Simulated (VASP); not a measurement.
## Cr: single point with PBE

Cr:

```
Cr
1.0
    -1.44195    1.44195    1.44195
     1.44195   -1.44195    1.44195
     1.44195    1.44195   -1.44195
Cr
1
Cartesian
  0.0000 0.0000 0.0000
```

* Program: VASP 6.6.1
* Task: single point
* Functional: PBE
* Potentials or basis: VASP PAW PBE potentials, release 64 (Cr_pv)
* Cutoff: 500 eV
* k mesh: 13 × 13 × 13
* Occupations: fermi-dirac, width 0.05 eV
* Spin: collinear spin, ferromagnetic start
* Starting moments: [2.31] μB
* Fixed moment: 2.4 μB
* Dipole correction: no
* Further INCAR settings: ALGO = Normal; EDIFF = 1e-06; NBANDS = 16

| Quantity | Value |
| --- | --- |
| Pressure | 29.4 GPa |
| Net moment | 2.40 μB per cell |
| Site moments | Cr +2.23 μB |
| Valence electrons inside the program's atomic spheres | Cr 11.02 |

It took 21 s on 1 thread of Intel(R) Xeon(R) Processor (Emerald Rapids) (shared host), peak memory 0.14 GiB.

Caveat: the cell stands under pressure; the total moment is fixed, so each spin has its own Fermi level and the state may be an excited one.
